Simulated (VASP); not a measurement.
# Ti7InO15 (a cell with a defect) in VASP: notebook, part 2 of 2

VASP 6.6.1.

**3. Single point, PBE**

Input file INCAR:

```
SYSTEM = Ti7InO15
PREC = Accurate
ENCUT = 520
EDIFF = 1E-6
ISMEAR = -1
SIGMA = 0.01
LREAL = .FALSE.
LASPH = .TRUE.
NELM = 120
ALGO = Normal
ISIF = 2
LWAVE = .FALSE.
LCHARG = .FALSE.
GGA = PE
NELECT = 186.0
NBANDS = 110
GGA_COMPAT = .FALSE.
```

Input file KPOINTS:

```
regular mesh
0
G
  1 1 1
  0 0 0
```

Input file POSCAR:

```
Ti7InO15
1.0
    4.6435389800      4.6435389800      0.0000000000
   -4.6435389800      4.6435389800      0.0000000000
    0.0000000000      0.0000000000      5.9273749100
Ti In O
7 1 15
Direct
   -0.0003634082      0.4954625147     -0.0405980731
    0.4996444544     -0.0558581507     -0.0159881906
   -0.0003907580      0.0085063354      0.2085439202
   -0.0002877116      0.4913625168      0.4598175485
    0.4995905084      0.0140416610      0.4771427559
   -0.0003676076     -0.0120304794      0.7139843631
    0.4996508073      0.5425019604      0.7156631839
    0.4996081674      0.4532859548      0.2560028719
    0.1930857055      0.4733542691      0.2481165815
    0.6962777773      0.0259612336      0.2602367867
   -0.0004478265      0.1985202459     -0.0050862313
   -0.0004205844      0.7907458117      0.0325098383
    0.4996515610      0.6695504255      0.0013609735
    0.3029253132      0.0259809384      0.2602087810
    0.8061872671      0.4733762351      0.2482505363
    0.2087904299      0.5039618511      0.7626548124
    0.7003223218     -0.0170245152      0.7817695135
   -0.0003558708      0.1982654833      0.5238873949
    0.4995687578      0.7148586486      0.4872929490
   -0.0003642696      0.7875918595      0.5079187745
    0.4996014914      0.2903664653      0.5674503555
    0.2989059650     -0.0169877975      0.7818062921
    0.7904653145      0.5039685270      0.7626197210
```

Potentials or basis: VASP PAW PBE potentials, release 64 (Ti_sv, In_d, O).

Command:

```console
cat potpaw_PBE.64/Ti_sv/POTCAR potpaw_PBE.64/In_d/POTCAR potpaw_PBE.64/O/POTCAR > POTCAR
mpirun -np 1 vasp_gam > vasp.out
```

OUTCAR:

```text
SYSTEM = Ti7InO15
   PREC = Accurate
   ENCUT = 520
   EDIFF = 1E-6
   ISMEAR = -1
   LREAL = .FALSE.
   LASPH = .TRUE.
   NELM = 120
   ISIF = 2
   GGA = PE
   NELECT = 186.0

 ion  position               nearest neighbor table
   1  1.000  0.495  0.959-  16 1.80  23 1.80  11 1.96  12 1.99   9 2.14  15 2.14
   2  0.500  0.944  0.984-  17 1.80  22 1.80  13 1.81  10 2.15  14 2.15
   3  1.000  0.009  0.209-  12 1.77  11 1.78  14 2.02  10 2.02  18 2.25  20 2.29
   4  1.000  0.491  0.460-   9 1.79  15 1.79  18 1.96  20 1.97  16 2.26  23 2.26
   5  0.500  0.014  0.477-  10 1.82  14 1.82  21 1.89  19 1.97  22 2.24  17 2.24   8 3.17
   6  1.000  0.988  0.714-  18 1.78  20 1.80  22 2.01  17 2.01  11 2.16  12 2.29
   7  0.500  0.543  0.716-  19 1.76  21 1.87  13 1.89  23 1.95  16 1.95   8 2.79   8 3.26
   8  0.500  0.453  0.256-   9 2.02  15 2.02  13 2.07  21 2.13  19 2.20   7 2.79   5 3.17   7 3.26

   9  0.193  0.473  0.248-   4 1.79   8 2.02   1 2.14
  10  0.696  0.026  0.260-   5 1.82   3 2.02   2 2.15
  11  1.000  0.199  0.995-   3 1.78   1 1.96   6 2.16
  12  1.000  0.791  0.033-   3 1.77   1 1.99   6 2.29
  13  0.500  0.670  0.001-   2 1.81   7 1.89   8 2.07
  14  0.303  0.026  0.260-   5 1.82   3 2.02   2 2.15
  15  0.806  0.473  0.248-   4 1.79   8 2.02   1 2.14
  16  0.209  0.504  0.763-   1 1.80   7 1.95   4 2.26
  17  0.700  0.983  0.782-   2 1.80   6 2.01   5 2.24
  18  1.000  0.198  0.524-   6 1.78   4 1.96   3 2.25
  19  0.500  0.715  0.487-   7 1.76   5 1.97   8 2.20
  20  1.000  0.788  0.508-   6 1.80   4 1.97   3 2.29
  21  0.500  0.290  0.567-   7 1.87   5 1.89   8 2.13
  22  0.299  0.983  0.782-   2 1.80   6 2.01   5 2.24
  23  0.790  0.504  0.763-   1 1.80   7 1.95   4 2.26

  LATTYP: Found a simple tetragonal cell.
 ALAT       =     6.5669558029
 C/A-ratio  =     0.9026061828

  Lattice vectors:

 A1 = (   4.6435389800,   4.6435389800,   0.0000000000)
 A2 = (  -4.6435389800,   4.6435389800,   0.0000000000)
 A3 = (   0.0000000000,   0.0000000000,   5.9273749100)

Analysis of symmetry for initial positions (statically):
=====================================================================
 Subroutine PRICEL returns:
 Original cell was already a primitive cell.

 Routine SETGRP: Setting up the symmetry group for a
 simple tetragonal supercell.

 Subroutine GETGRP returns: Found  1 space group operations
 (whereof  1 operations were pure point group operations)
 out of a pool of 16 trial point group operations.

The static configuration has the point symmetry C_1 .

Analysis of symmetry for dynamics (positions and initial velocities):
=====================================================================
 Subroutine PRICEL returns:
 Original cell was already a primitive cell.

 Routine SETGRP: Setting up the symmetry group for a
 simple tetragonal supercell.

 Subroutine GETGRP returns: Found  1 space group operations
 (whereof  1 operations were pure point group operations)
 out of a pool of 16 trial point group operations.

The dynamic configuration has the point symmetry C_1 .

 Subroutine INISYM returns: Found  1 space group operations
 (whereof  1 operations are pure point group operations),
 and found     1 'primitive' translations

----------------------------------------------------------------------------------------

                                     Primitive cell

[... 87 lines left out ...]
 Following reciprocal coordinates:
            Coordinates               Weight
  0.000000  0.000000  0.000000      1.000000
   k-points           NKPTS =      1   k-points in BZ     NKDIM =      1   number of bands    NBANDS=    110
   number of dos      NEDOS =    301   number of ions     NIONS =     23
   total plane-waves  NPLWV = 120000
   dimension x,y,z NGX =    50 NGY =   50 NGZ =   48
   dimension x,y,z NGXF=   100 NGYF=  100 NGZF=   96
   ions per type =               7   1  15
   NGX,Y,Z   is equivalent  to a cutoff of  12.66, 12.66, 13.46 a.u.
   NGXF,Y,Z  is equivalent  to a cutoff of  25.32, 25.32, 26.93 a.u.
 SYSTEM =  Ti7InO15
   PREC   = accura    normal or accurate (medium, high low for compatibility)
   ISTART =      0    job   : 0-new  1-cont  2-samecut
   ICHARG =      2    charge: 1-file 2-atom 10-const
   ISPIN  =      1    spin polarized calculation?
   LNONCOLLINEAR =      F non collinear calculations
   LSORBIT =      F    spin-orbit coupling
   LASPH  =      T    aspherical Exc in radial PAW
   ENCUT  =  520.0 eV  38.22 Ry    6.18 a.u.  12.21 12.21 11.02*2*pi/ulx,y,z
   NELM   =    120;   NELMIN=  2; NELMDL= -5     # of ELM steps
   EDIFF  = 0.1E-05   stopping-criterion for ELM
   LREAL  =      F    real-space projection
   EDIFFG = 0.1E-04   stopping-criterion for IOM
   NSW    =      0    number of steps for IOM
   IBRION =     -1    ionic relax: 0-MD 1-quasi-New 2-CG
   NFREE  =      0    steps in history (QN), initial steepest desc. (CG)
   ISIF   =      2    stress and relaxation
   ISYM   =      2    0-nonsym 1-usesym 2-fastsym
   POTIM  = 0.5000    time-step for ionic-motion
   TEBEG  =    0.0;   TEEND  =   0.0 temperature during run
   PSTRESS=    0.0 pullay stress
   NELECT =     186.0000    total number of electrons
   NUPDOWN=      -1.0000    fix difference up-down
   EMIN   =  10.00;   EMAX   =-10.00  energy-range for DOS
   EFERMI =   0.00;   METHOD = LEGACY
   ISMEAR =    -1;   SIGMA  =   0.01  broadening in eV -4-tet -1-fermi 0-gaus
   EFERMI_NEDOS =   21; number of points for ismear=-14 and -15
   IALGO  =     38    algorithm
   IMIX   =      4    mixing-type and parameters
     AMIX     =   0.40;   BMIX     =  1.00
     AMIX_MAG =   1.60;   BMIX_MAG =  1.00
  volume/ion in A,a.u.               =      11.11        75.00
  Fermi-wavevector in a.u.,A,eV,Ry     =   1.472478  2.782581 29.500054  2.168193
  Thomas-Fermi vector in A             =   2.587488
   LORBIT       =      0    0 simple, 1 ext, 2 COOP (PROOUT), +10 PAW based schemes
   GGA     = PE    functional components
   LHFCALC =     F    Hartree Fock is set to
   AEXX    =    0.0000 exact exchange contribution
   IVDW    =     0    specifies the selected vdW correction
   LEPSILON=     F    determine dielectric tensor
   LRPA    =     F    only Hartree local field effects (RPA)
 non-spin polarized calculation
  energy-cutoff  :      520.00
  volume of cell :      255.62
 maximum number of plane-waves:      3432
 NGX is ok and might be reduce to    50
   NGX = 25   NGY = 25   NGZ = 23

 number of electron     185.9999974 magnetization

 Free energy of the ion-electron system (eV)
  ---------------------------------------------------
  ext. energy  EPLUGINS =         0.00000000
  ---------------------------------------------------
  free energy    TOTEN  =      -201.41468298 eV

  energy without entropy =     -201.41468298  energy(sigma->0) =     -201.41468298

 E-fermi :   4.8235     XC(G=0): -11.0340

 val. band max:        4.4636914159   @ k =   0.0000   0.0000   0.0000
 cond. band min:       6.6533914123   @ k =   0.0000   0.0000   0.0000
 fundamental gap:      2.1896999964
 Fermi energy:         4.8235320961

 k-point     1 :       0.0000    0.0000    0.0000
  band No.  band energies     occupation
      1     -52.0728      2.00000
      2     -51.8335      2.00000
      3     -51.7551      2.00000
      4     -51.7193      2.00000
      5     -51.7060      2.00000
      6     -51.6354      2.00000
[... 97 lines left out ...]
    104       8.2653      0.00000
    105       8.3436      0.00000
 [bands above 105 left out]

------------------------ aborting loop because EDIFF is reached ----------------------------------------

  FORCE on cell =-STRESS in cart. coord.  units (eV):
  Direction    XX          YY          ZZ          XY          YZ          ZX
  --------------------------------------------------------------------------------------
  -------------------------------------------------------------------------------------
  Total        1.1390166      1.1383552     13.2141832     -1.5448759     -0.7973108      0.7797773
  in kB        7.1392080      7.1350630     82.8247858     -9.6830814     -4.9974407      4.8875429
  external PRESSURE =      32.3663523 kB  Pullay stress =       0.0000000 kB

 VOLUME and BASIS-vectors are now :
 -----------------------------------------------------------------------------
  energy-cutoff  :      520.00
  volume of cell :      255.62
      direct lattice vectors                 reciprocal lattice vectors
     4.643538980  4.643538980  0.000000000     0.107676495  0.107676495  0.000000000
    -4.643538980  4.643538980  0.000000000    -0.107676495  0.107676495  0.000000000
     0.000000000  0.000000000  5.927374910     0.000000000  0.000000000  0.168708748

 POSITION                                       TOTAL-FORCE (eV/Angst)
 -----------------------------------------------------------------------------------
      2.34115      6.94255      5.68673        -0.008445      0.000122      0.112867
     -2.06404      6.70428      5.83261        -0.045112      0.043667      0.092860
      4.60222      4.68122      1.23612        -0.011193      0.010414      0.149696
      2.36054      6.92386      2.72551        -0.001047     -0.010311      0.128776
      2.25466      2.38507      2.82820         0.023377     -0.024341      0.087363
      0.05416      9.22951      4.23205         0.001256     -0.002458      0.115400
[... 15 lines left out ...]
     -3.17667      5.95264      4.63406        -0.033954     -0.026999     -0.043567
      1.33036      6.01075      4.52033        -0.025862     -0.021490     -0.058825
 -----------------------------------------------------------------------------------
    total drift:                               -0.000132     -0.000600     -0.000071

  FREE ENERGIE OF THE ION-ELECTRON SYSTEM (eV)
  ---------------------------------------------------
  free  energy   TOTEN  =      -201.4146829845 eV

  energy  without entropy=     -201.4146829845  energy(sigma->0) =     -201.41468298
```

Run time: 68 s. Hardware: 1 thread of Intel Xeon 8481C, shared host; peak memory 0.32 GiB.

Results:

- Free energy: -201.4147 eV
- Largest force: 0.150 eV/Å

Forces on the atoms (eV/Å):
```
Ti  -0.008  0.000  0.113
Ti  -0.045  0.044  0.093
Ti  -0.011  0.010  0.150
Ti  -0.001 -0.010  0.129
Ti   0.023 -0.024  0.087
Ti   0.001 -0.002  0.115
Ti   0.038 -0.037  0.055
In   0.019 -0.009 -0.008
O    0.043  0.029 -0.072
O    0.024  0.038 -0.040
O   -0.032  0.034 -0.077
O    0.057 -0.055 -0.072
O    0.029 -0.030  0.021
O   -0.038 -0.024 -0.040
O   -0.028 -0.042 -0.070
O    0.023  0.028 -0.061
O    0.027  0.035 -0.045
O   -0.046  0.047 -0.062
O   -0.050  0.051 -0.057
O    0.026 -0.024 -0.078
O    0.010 -0.010  0.023
O   -0.034 -0.027 -0.044
O   -0.026 -0.021 -0.059
```

Caveat: the k points lie up to 1.06 Å⁻¹ apart, too coarse for converged energies, forces and pressures; the cell carries a net charge on a neutralising background, which shifts energy and pressure; the cell is charged against a uniform background, so pressure and absolute levels hang on convention; spin-orbit coupling is left out, which moves the levels of the heavy elements.
